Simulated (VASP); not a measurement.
# Dy3Be2Se (P4/mmm) in VASP: a series of runs, part 2 of 2

VASP 6.6.1. The steps go on from the part before.

### 3 Relaxation of cell and atoms, PBE

This run uses another cell than the first one, of 20.53 Å³/atom.

INCAR reads:

```
SYSTEM = Dy3Be2Se
PREC = Accurate ; ENCUT = 600
EDIFF = 1E-7 ; ISMEAR = 0
SIGMA = 0.1 ; LREAL = .FALSE.
LASPH = .TRUE. ; NELM = 200
ALGO = Normal ; ISIF = 3
LWAVE = .FALSE. ; LCHARG = .FALSE.
GGA = PE ; IBRION = 2
NSW = 100 ; EDIFFG = -0.01
GGA_COMPAT = .FALSE. ; NELMIN = 4
LMAXMIX = 6
```

KPOINTS reads:

```
Automatic mesh
0
G
  12 12 4
  0 0 0
```

POSCAR reads:

```
Dy3Be2Se
1.0
    3.4798934610      0.0000000000      0.0000000000
    0.0000000000      3.4798934610      0.0000000000
    0.0000000000      0.0000000000     10.1735020114
Dy Be Se
3 2 1
Direct
    0.5000000000      0.5000000000      0.1781420507
    0.5000000000      0.5000000000      0.5000000000
    0.5000000000      0.5000000000      0.8218579493
    0.0000000000      0.0000000000      0.3518155073
    0.0000000000      0.0000000000      0.6481844927
    0.0000000000      0.0000000000      0.0000000000
```

Potentials or basis: VASP PAW PBE potentials, release 64 (Dy_3, Be, Se), 4f in core.

Run with:

```sh
$ cat potpaw_PBE.64/Dy_3/POTCAR potpaw_PBE.64/Be/POTCAR potpaw_PBE.64/Se/POTCAR > POTCAR
$ mpirun -np 1 vasp_std > vasp.out
```

OUTCAR:

```text
SYSTEM = Dy3Be2Se
   PREC = Accurate
   ENCUT = 600
   EDIFF = 1E-7
   ISMEAR = 0
   LREAL = .FALSE.
   LASPH = .TRUE.
   NELM = 200
   ISIF = 3
   GGA = PE
   IBRION = 2
   NSW = 100
   EDIFFG = -0.01
   NELMIN = 4

 ion  position               nearest neighbor table
   1  0.500  0.500  0.178-   4 3.03   4 3.03   4 3.03   4 3.03   6 3.06   6 3.06   6 3.06   6 3.06
                             2 3.27   3 3.62
   2  0.500  0.500  0.500-   4 2.89   5 2.89   4 2.89   5 2.89   4 2.89   5 2.89   4 2.89   5 2.89
                             1 3.27   3 3.27
   3  0.500  0.500  0.822-   5 3.03   5 3.03   5 3.03   5 3.03   6 3.06   6 3.06   6 3.06   6 3.06
                             2 3.27   1 3.62
   4  0.000  0.000  0.352-   2 2.89   2 2.89   2 2.89   2 2.89   1 3.03   1 3.03   1 3.03   1 3.03

   5  0.000  0.000  0.648-   2 2.89   2 2.89   2 2.89   2 2.89   3 3.03   3 3.03   3 3.03   3 3.03

   6  0.000  0.000  0.000-   1 3.06   3 3.06   1 3.06   3 3.06   1 3.06   3 3.06   1 3.06   3 3.06

  LATTYP: Found a simple tetragonal cell.
 ALAT       =     3.4798934610
 C/A-ratio  =     2.9235096205

  Lattice vectors:

 A1 = (   3.4798934610,   0.0000000000,   0.0000000000)
 A2 = (   0.0000000000,   3.4798934610,   0.0000000000)
 A3 = (   0.0000000000,   0.0000000000,  10.1735020114)

Analysis of symmetry for initial positions (statically):
=====================================================================
 Subroutine PRICEL returns:
 Original cell was already a primitive cell.

 Routine SETGRP: Setting up the symmetry group for a
 simple tetragonal supercell.

 Subroutine GETGRP returns: Found 16 space group operations
 (whereof 16 operations were pure point group operations)
 out of a pool of 16 trial point group operations.

The static configuration has the point symmetry D_4h.

Analysis of symmetry for dynamics (positions and initial velocities):
=====================================================================
 Subroutine PRICEL returns:
 Original cell was already a primitive cell.

 Routine SETGRP: Setting up the symmetry group for a
 simple tetragonal supercell.

 Subroutine GETGRP returns: Found 16 space group operations
 (whereof 16 operations were pure point group operations)
 out of a pool of 16 trial point group operations.

The dynamic configuration has the point symmetry D_4h.

 Subroutine INISYM returns: Found 16 space group operations
 (whereof 16 operations are pure point group operations),
 and found     1 'primitive' translations

----------------------------------------------------------------------------------------

                                     Primitive cell

  volume of cell :     123.1976

  direct lattice vectors                    reciprocal lattice vectors
     3.479893461  0.000000000  0.000000000     0.287365119  0.000000000  0.000000000
     0.000000000  3.479893461  0.000000000     0.000000000  0.287365119  0.000000000
     0.000000000  0.000000000 10.173502011     0.000000000  0.000000000  0.098294569

  length of vectors
     3.479893461  3.479893461 10.173502011     0.287365119  0.287365119  0.098294569

  position of ions in fractional coordinates (direct lattice)
[... 44 lines left out ...]
  0.000000  0.000000  0.000000      1.000000
  0.083333  0.000000  0.000000      4.000000
  0.166667  0.000000  0.000000      4.000000
  0.250000  0.000000  0.000000      4.000000
  0.333333  0.000000  0.000000      4.000000
  0.416667  0.000000  0.000000      4.000000
[... 16 lines left out ...]
  0.333333  0.333333  0.000000      4.000000
  0.416667  0.333333  0.000000      8.000000
 [... further k-points ...]
   k-points           NKPTS =     84   k-points in BZ     NKDIM =     84   number of bands    NBANDS=     22
   number of dos      NEDOS =    301   number of ions     NIONS =      6
   total plane-waves  NPLWV =  65856
   dimension x,y,z NGX =    28 NGY =   28 NGZ =   84
   dimension x,y,z NGXF=    56 NGYF=   56 NGZF=  168
   ions per type =               3   2   1
   NGX,Y,Z   is equivalent  to a cutoff of  13.38, 13.38, 13.73 a.u.
   NGXF,Y,Z  is equivalent  to a cutoff of  26.75, 26.75, 27.45 a.u.
 SYSTEM =  Dy3Be2Se
   PREC   = accura    normal or accurate (medium, high low for compatibility)
   ISTART =      0    job   : 0-new  1-cont  2-samecut
   ICHARG =      2    charge: 1-file 2-atom 10-const
   ISPIN  =      1    spin polarized calculation?
   LNONCOLLINEAR =      F non collinear calculations
   LSORBIT =      F    spin-orbit coupling
   LASPH  =      T    aspherical Exc in radial PAW
   ENCUT  =  600.0 eV  44.10 Ry    6.64 a.u.   6.95  6.95 20.32*2*pi/ulx,y,z
   NELM   =    200;   NELMIN=  4; NELMDL= -5     # of ELM steps
   EDIFF  = 0.1E-06   stopping-criterion for ELM
   LREAL  =      F    real-space projection
   EDIFFG = -.1E-01   stopping-criterion for IOM
   NSW    =    100    number of steps for IOM
   IBRION =      2    ionic relax: 0-MD 1-quasi-New 2-CG
   NFREE  =      1    steps in history (QN), initial steepest desc. (CG)
   ISIF   =      3    stress and relaxation
   ISYM   =      2    0-nonsym 1-usesym 2-fastsym
   POTIM  = 0.5000    time-step for ionic-motion
   TEBEG  =    0.0;   TEEND  =   0.0 temperature during run
   PSTRESS=    0.0 pullay stress
   NELECT =      37.0000    total number of electrons
   NUPDOWN=      -1.0000    fix difference up-down
   EMIN   =  10.00;   EMAX   =-10.00  energy-range for DOS
   EFERMI =   0.00;   METHOD = LEGACY
   ISMEAR =     0;   SIGMA  =   0.10  broadening in eV -4-tet -1-fermi 0-gaus
   EFERMI_NEDOS =   21; number of points for ismear=-14 and -15
   IALGO  =     38    algorithm
   IMIX   =      4    mixing-type and parameters
     AMIX     =   0.40;   BMIX     =  1.00
     AMIX_MAG =   1.60;   BMIX_MAG =  1.00
  volume/ion in A,a.u.               =      20.53       138.56
  Fermi-wavevector in a.u.,A,eV,Ry     =   1.096330  2.071763 16.353378  1.201939
  Thomas-Fermi vector in A             =   2.232670
   LORBIT       =      0    0 simple, 1 ext, 2 COOP (PROOUT), +10 PAW based schemes
   GGA     = PE    functional components
   LHFCALC =     F    Hartree Fock is set to
   AEXX    =    0.0000 exact exchange contribution
   IVDW    =     0    specifies the selected vdW correction
   LEPSILON=     F    determine dielectric tensor
   LRPA    =     F    only Hartree local field effects (RPA)
 conjugate gradient relaxation of ions
 non-spin polarized calculation
 Gauss-broadening in eV      SIGMA  =   0.10
  energy-cutoff  :      600.00
  volume of cell :      123.20
 maximum number of plane-waves:      4138
 NGX is ok and might be reduce to    28
   NGX = 13   NGY = 13   NGZ = 41

--------------------------------------- Ionic step        1  -------------------------------------------

 number of electron      37.0000001 magnetization

 Free energy of the ion-electron system (eV)
  ---------------------------------------------------
  ext. energy  EPLUGINS =         0.00000000
  ---------------------------------------------------
  free energy    TOTEN  =       -27.08910327 eV

  energy without entropy =      -27.07320868  energy(sigma->0) =      -27.08115597

------------------------ aborting loop because EDIFF is reached ----------------------------------------

  FORCE on cell =-STRESS in cart. coord.  units (eV):
  Direction    XX          YY          ZZ          XY          YZ          ZX
  --------------------------------------------------------------------------------------
  -------------------------------------------------------------------------------------
  Total        0.5835387      0.5835387      0.1578835      0.0000000      0.0000000      0.0000000
  in kB        7.5888831      7.5888831      2.0532648      0.0000000      0.0000000      0.0000000
  external PRESSURE =       5.7436770 kB  Pullay stress =       0.0000000 kB
[... 267 lines left out ...]
--------------------------------------- Ionic step        8  -------------------------------------------

 number of electron      36.9999999 magnetization

 Free energy of the ion-electron system (eV)
  ---------------------------------------------------
  ext. energy  EPLUGINS =         0.00000000
  ---------------------------------------------------
  free energy    TOTEN  =       -27.09442234 eV

  energy without entropy =      -27.07842272  energy(sigma->0) =      -27.08642253

 E-fermi :   4.4045     XC(G=0): -10.3100

 val. band max:        4.3878320585   @ k =   0.0833   0.0833   0.0000
 cond. band min:       4.4121563607   @ k =   0.2500   0.1667   0.2500
 fundamental gap:      0.0243243022
 Fermi energy:         4.4044749806

 k-point     1 :       0.0000    0.0000    0.0000
  band No.  band energies     occupation
      1     -19.3174      2.00000
      2     -19.1969      2.00000
      3     -18.9145      2.00000
      4     -18.9145      2.00000
      5     -18.8935      2.00000
      6     -18.8935      2.00000
[... 589 lines left out ...]
     21       5.1229      0.00000
     22       6.4228      0.00000

 [... further k-points ...]
[... 5 lines left out ...]
  --------------------------------------------------------------------------------------
  -------------------------------------------------------------------------------------
  Total       -0.0214326     -0.0214326     -0.0109311      0.0000000      0.0000000      0.0000000
  in kB       -0.2764704     -0.2764704     -0.1410067      0.0000000      0.0000000      0.0000000
  external PRESSURE =      -0.2313158 kB  Pullay stress =       0.0000000 kB
[... 21 lines left out ...]
  FREE ENERGIE OF THE ION-ELECTRON SYSTEM (eV)
  ---------------------------------------------------
  free  energy   TOTEN  =       -27.0944223441 eV

  energy  without entropy=      -27.0784227164  energy(sigma->0) =      -27.08642253

 reached required accuracy - stopping structural energy minimisation
```

It took 18 min on 1 thread of AMD EPYC 9R14 (Zen 4), shared host; peak memory 0.44 GiB.

Results:

```
Free energy                           : -27.0944 eV
Relaxed volume                        : 20.70 Å³/atom
Relaxed cell                          : a = 3.499 Å, b = 3.499 Å, c = 10.144 Å, α = 90.00°, β = 90.00°, γ = 90.00°
Space group after relaxing (to 0.1 Å) : P4/mmm (No. 123)
Energy gained by relaxing             : 0.9 meV/atom
Ionic steps                           : 8
Pressure after relaxing               : 0.0 GPa
Largest force after relaxing          : 0.004 eV/Å
Band gap on the k mesh                : zero (an odd number of electrons rules out a gap without spin polarisation)
```

Forces in eV/Å, atoms in the order of the input:
```
Dy   0.000  0.000  0.000
Dy   0.000  0.000  0.000
Dy   0.000  0.000  0.000
Be   0.000  0.000  0.004
Be   0.000  0.000 -0.004
Se   0.000  0.000  0.000
```

The path:
```csv
step,energy change (eV),largest force (eV/Å),pressure (GPa),volume (Å³)
1,0.0000,0.0971,0.57,123.20
2,-0.0034,0.0597,-0.18,124.51
3,-0.0034,0.0603,-0.17,124.49
4,-0.0044,0.0459,-0.09,124.35
5,-0.0049,0.0310,0.01,124.16
6,-0.0050,0.0238,0.01,124.16
7,-0.0052,0.0181,0.01,124.17
8,-0.0053,0.0038,-0.02,124.20
```

Final structure:
```xyz
6
Lattice="3.4992 0.0000 0.0000 0.0000 3.4992 0.0000 0.0000 0.0000 10.1440" Properties=species:S:1:pos:R:3 pbc="T T T"
Dy    1.7496    1.7496    1.7982
Dy    1.7496    1.7496    5.0720
Dy    1.7496    1.7496    8.3459
Be    0.0000    3.4992    3.5909
Be    3.4992    3.4992    6.5531
Se    3.4992    3.4992    0.0000
```

Caveat: spin-orbit coupling is left out, which moves the levels of the heavy elements; the 4f electrons are frozen in the core, so they carry no moment and show no levels; the run has no spin polarisation. Spin polarisation is off, so any magnetic state and its effect on volume and gap are missing.
